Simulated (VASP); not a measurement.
# KCl (Fm-3m) in VASP: elastic constants with PBE

Aim: the elastic constants of KCl with PBE.

Program: VASP 6.6.1. These are calculated values, not measurements. Logs are shortened: lines on timing, memory, paths and dates and some standing lists are left out, and cuts for length are marked.

**1. The cell of the first run**

It takes space group Fm-3m (No. 225, cubic). The conventional cell has a = 6.293 Å, b = 6.293 Å, c = 6.293 Å, α = 90.00°, β = 90.00°, γ = 90.00°. Within 4.1 Å of K (site symmetry m-3m) lie 6 Cl at 3.15 Å. Within 4.1 Å of Cl (site symmetry m-3m) lie 6 K at 3.15 Å.

**2. Elastic constants, PBE**

INCAR reads:

```
PREC = Accurate ; ENCUT = 500
EDIFF = 1E-8 ; ISMEAR = 0
SIGMA = 0.01 ; LREAL = F
LASPH = T ; NELM = 120
ALGO = Normal ; ISIF = 3
LWAVE = F ; LCHARG = F
GGA = PE ; NBANDS = 15
IBRION = 6 ; NFREE = 2
POTIM = 0.015 ; NSW = 1
GGA_COMPAT = F
```

KPOINTS reads:

```
Automatic mesh
0
Gamma
  6 6 6
```

POSCAR reads:

```
KCl
1.0
    0.0000000000      3.1464700000      3.1464700000
    3.1464700000      0.0000000000      3.1464700000
    3.1464700000      3.1464700000      0.0000000000
K Cl
1 1
Direct
    0.0000000000      0.0000000000      0.0000000000
    0.5000000000      0.5000000000      0.5000000000
```

Potentials or basis: VASP PAW PBE potentials, release 64 (K_sv, Cl).

Started as:

```
$ cat potpaw_PBE.64/K_sv/POTCAR potpaw_PBE.64/Cl/POTCAR > POTCAR
$ mpirun -np 1 vasp_std > vasp.out
```

OUTCAR:

```text
PREC = Accurate
   ENCUT = 500
   EDIFF = 1E-8
   ISMEAR = 0
   LREAL = F
   LASPH = T
   NELM = 120
   ISIF = 3
   GGA = PE
   IBRION = 6
   NFREE = 2
   POTIM = 0.015
   NSW = 1

 ion  position               nearest neighbor table
   1  0.000  0.000  0.000-   2 3.15   2 3.15   2 3.15   2 3.15   2 3.15   2 3.15
   2  0.500  0.500  0.500-   1 3.15   1 3.15   1 3.15   1 3.15   1 3.15   1 3.15

  LATTYP: Found a face centered cubic cell.
 ALAT       =     6.2929400000

  Lattice vectors:

 A1 = (   0.0000000000,   3.1464700000,   3.1464700000)
 A2 = (   3.1464700000,   0.0000000000,   3.1464700000)
 A3 = (   3.1464700000,   3.1464700000,   0.0000000000)

Analysis of symmetry for initial positions (statically):
=====================================================================
 Subroutine PRICEL returns:
 Original cell was already a primitive cell.

 Routine SETGRP: Setting up the symmetry group for a
 face centered cubic supercell.

 Subroutine GETGRP returns: Found 48 space group operations
 (whereof 48 operations were pure point group operations)
 out of a pool of 48 trial point group operations.

The static configuration has the point symmetry O_h .

Analysis of symmetry for dynamics (positions and initial velocities):
=====================================================================
 Subroutine PRICEL returns:
 Original cell was already a primitive cell.

 Routine SETGRP: Setting up the symmetry group for a
 face centered cubic supercell.

 Subroutine GETGRP returns: Found 48 space group operations
 (whereof 48 operations were pure point group operations)
 out of a pool of 48 trial point group operations.

The dynamic configuration has the point symmetry O_h .

 Subroutine INISYM returns: Found 48 space group operations
 (whereof 48 operations are pure point group operations),
 and found     1 'primitive' translations

----------------------------------------------------------------------------------------

                                     Primitive cell

  volume of cell :      62.3018

  direct lattice vectors                    reciprocal lattice vectors
     0.000000000  3.146470000  3.146470000    -0.158908237  0.158908237  0.158908237
     3.146470000  0.000000000  3.146470000     0.158908237 -0.158908237  0.158908237
     3.146470000  3.146470000  0.000000000     0.158908237  0.158908237 -0.158908237

  length of vectors
     4.449780548  4.449780548  4.449780548     0.275237140  0.275237140  0.275237140

  position of ions in fractional coordinates (direct lattice)
     0.000000000  0.000000000  0.000000000
     0.500000000  0.500000000  0.500000000

  ion indices of the primitive-cell ions
   primitive index   ion index
                 1           1
                 2           2

----------------------------------------------------------------------------------------

 KPOINTS: Automatic mesh

Automatic generation of k-mesh.
 Grid dimensions read from file:
 generate k-points for:    6    6    6

 Generating k-lattice:

  Cartesian coordinates                     Fractional coordinates (reciprocal lattice)
    -0.026484706  0.026484706  0.026484706     0.166666667  0.000000000  0.000000000
     0.026484706 -0.026484706  0.026484706     0.000000000  0.166666667  0.000000000
[... 104 lines left out ...]
  --------------------------------------------------------------------------------------
  -------------------------------------------------------------------------------------
  Total        0.2991104      0.2991104      0.2991104      0.0000000      0.0000000     -0.0000000
  in kB        7.6920351      7.6920351      7.6920351      0.0000000      0.0000000     -0.0000000
  external PRESSURE =       7.6920351 kB  Pullay stress =       0.0000000 kB
[... 89 lines left out ...]
  FREE ENERGIE OF THE ION-ELECTRON SYSTEM (eV)
  ---------------------------------------------------
  free  energy   TOTEN  =        -6.7970555426 eV

  energy  without entropy=       -6.7970555426  energy(sigma->0) =       -6.79705554

[... ionic steps 4 to 14 ...]

--------------------------------------- Ionic step       15  -------------------------------------------

 number of electron      16.0000001 magnetization

------------------------ aborting loop because EDIFF is reached ----------------------------------------
[... 67 lines left out ...]
--------------------------------------- Ionic step       17  -------------------------------------------

 number of electron      16.0000001 magnetization

 Free energy of the ion-electron system (eV)
  ---------------------------------------------------
  ext. energy  EPLUGINS =         0.00000000
  ---------------------------------------------------
  free energy    TOTEN  =        -6.80354066 eV

  energy without entropy =       -6.80354066  energy(sigma->0) =       -6.80354066

 E-fermi :  -1.7672     XC(G=0):  -7.5391

 val. band max:       -1.8420354777   @ k =   0.0000   0.0000   0.0000
 cond. band min:       3.3446523632   @ k =   0.0000   0.0000   0.0000
 fundamental gap:      5.1866878409
 Fermi energy:        -1.7672411516

 k-point     1 :       0.0000    0.0000    0.0000
  band No.  band energies     occupation
      1     -29.0400      2.00000
      2     -13.9600      2.00000
      3     -12.5006      2.00000
      4     -12.5006      2.00000
      5     -12.5006      2.00000
      6      -1.8420      2.00000
      7      -1.8420      2.00000
      8      -1.8420      2.00000
      9       3.3447      0.00000
     10       6.5388      0.00000
     11       6.5389      0.00000
     12       6.5389      0.00000
     13       7.4153      0.00000
     14       7.4157      0.00000
[... 401 lines left out ...]
      2     -14.0090      2.00000
      3     -12.6011      2.00000
      4     -12.5288      2.00000
      5     -12.3921      2.00000
      6      -2.5366      2.00000
      7      -2.3360      2.00000
      8      -2.1569      2.00000
      9       5.8338      0.00000
     10       6.8429      0.00000
     11       7.8739      0.00000
     12       8.1763      0.00000
     13       8.8599      0.00000
     14       9.5672      0.00000
     15      10.6074      0.00000

 [... further k-points ...]

------------------------ aborting loop because EDIFF is reached ----------------------------------------

  FORCE on cell =-STRESS in cart. coord.  units (eV):
  Direction    XX          YY          ZZ          XY          YZ          ZX
  --------------------------------------------------------------------------------------
  -------------------------------------------------------------------------------------
  Total        0.3014207      0.2991839      0.2991839      0.0000000     -0.0000000      0.0000000
  in kB        7.7514487      7.6939257      7.6939257      0.0000000     -0.0000000      0.0000000
  external PRESSURE =       7.7131000 kB  Pullay stress =       0.0000000 kB
[... 17 lines left out ...]
  FREE ENERGIE OF THE ION-ELECTRON SYSTEM (eV)
  ---------------------------------------------------
  free  energy   TOTEN  =        -6.8035406594 eV

  energy  without entropy=       -6.8035406594  energy(sigma->0) =       -6.80354066

 INTERNAL STRAIN TENSORS FROM STRAINED CELLS
 ============================================

 INTERNAL STRAIN TENSOR FOR ION    1 for displacements in x,y,z  (eV/Angst):
          X           Y           Z          XY          YZ          ZX
  --------------------------------------------------------------------------------
  x     0.00000     0.00000     0.00000    -0.00000    -0.00000     0.00000
  y    -0.00000    -0.00000    -0.00000    -0.00000     0.00000    -0.00000
  z     0.00000     0.00000    -0.00000     0.00000     0.00000     0.00000

 INTERNAL STRAIN TENSORS FROM DISPLACED ATOMS
 ============================================

 INTERNAL STRAIN TENSOR FOR ION    1 for displacements in x,y,z  (eV/Angst):
          X           Y           Z          XY          YZ          ZX
  --------------------------------------------------------------------------------
  x     0.00000     0.00000     0.00000     0.00000     0.00000     0.00000
  y     0.00000     0.00000     0.00000     0.00000     0.00000     0.00000
  z     0.00000     0.00000     0.00000     0.00000     0.00000     0.00000

 INTERNAL STRAIN TENSOR FOR ION    2 for displacements in x,y,z  (eV/Angst):
          X           Y           Z          XY          YZ          ZX
  --------------------------------------------------------------------------------
  x     0.00000     0.00000     0.00000     0.00000     0.00000     0.00000
  y     0.00000     0.00000     0.00000     0.00000     0.00000     0.00000
  z     0.00000     0.00000     0.00000     0.00000     0.00000     0.00000

 Eigenvectors and eigenvalues of the dynamical matrix
 ----------------------------------------------------

   1 f  =    4.210889 THz    26.457799 2PiTHz  140.460152 cm-1    17.414832 meV
             X         Y         Z           dx          dy          dz
      0.000000  0.000000  0.000000     0.146092   -0.652052    0.170199
      3.146470  3.146470  3.146470    -0.153440    0.684850   -0.178760
[... 21 lines left out ...]
   6 f/i=    0.000301 THz     0.001891 2PiTHz    0.010036 cm-1     0.001244 meV
             X         Y         Z           dx          dy          dz
      0.000000  0.000000  0.000000     0.589484   -0.413575   -0.077346
      3.146470  3.146470  3.146470     0.561253   -0.393769   -0.073642

--------------------------------------------------------------------------------------------------------

 ELASTIC MODULI CONTR FROM IONIC RELAXATION (kBar)
 Direction    XX          YY          ZZ          XY          YZ          ZX
 --------------------------------------------------------------------------------
 XX           0.0000      0.0000      0.0000      0.0000      0.0000      0.0000
 YY           0.0000      0.0000      0.0000      0.0000      0.0000      0.0000
 ZZ           0.0000      0.0000      0.0000      0.0000      0.0000      0.0000
 XY           0.0000      0.0000      0.0000      0.0000      0.0000      0.0000
 YZ           0.0000      0.0000      0.0000      0.0000      0.0000      0.0000
 ZX           0.0000      0.0000      0.0000      0.0000      0.0000      0.0000
 --------------------------------------------------------------------------------

 TOTAL ELASTIC MODULI (kBar)
 Direction    XX          YY          ZZ          XY          YZ          ZX
 --------------------------------------------------------------------------------
 XX         452.9373     65.9323     65.9323      0.0000      0.0000      0.0000
 YY          65.9323    452.9373     65.9323     -0.0000      0.0000     -0.0000
 ZZ          65.9323     65.9323    452.9373     -0.0000      0.0000     -0.0000
 XY           0.0000     -0.0000     -0.0000     64.3207      0.0000     -0.0000
 YZ           0.0000      0.0000      0.0000      0.0000     64.3207      0.0000
 ZX           0.0000     -0.0000     -0.0000     -0.0000      0.0000     64.3207
 --------------------------------------------------------------------------------
```

Run time: 5.3 min. Hardware: 1 thread of Intel Xeon 8481C, shared host; peak memory 0.25 GiB.

Results:

| Property | Result |
| --- | --- |
| Elastic constants C11, C12, C44 | 46, 7, 6 GPa |
| Voigt bulk modulus | 20 GPa |
| Highest phonon frequency at Γ, LO-TO splitting left out | 140 cm⁻¹ |

Phonon frequencies in cm⁻¹ (negative: imaginary):
```
              q point        frequencies
(0.000, 0.000, 0.000)  0 0 0 140 140 140
```

Elastic tensor in Voigt notation (GPa, in the Cartesian axes of the cell as first typed):
```
46  7  7  0  0  0
 7 46  7  0  0  0
 7  7 46  0  0  0
 0  0  0  6  0  0
 0  0  0  0  6  0
 0  0  0  0  0  6
```

Clamped-ion elastic tensor (GPa):
```
46  7  7  0  0  0
 7 46  7  0  0  0
 7  7 46  0  0  0
 0  0  0  6  0  0
 0  0  0  0  6  0
 0  0  0  0  0  6
```

On the elastic constants: the cell is under a pressure of 0.77 GPa, the mean of the first three numbers on OUTCAR's first "in kB" line. With IBRION = 6, VASP's tables follow a convention in which the nine constants of the upper-left block (C11, C12, …, C33) lack the cell's pressure, while stability, moduli and sound speeds follow from the slopes of stress against strain, which include it. So 0.77 GPa was added to those nine, and the others, such as C44, are unchanged. That makes C11 46 GPa in place of 45, and the Voigt bulk modulus 20 GPa in place of 19. The table in the OUTCAR excerpt is as VASP printed it.
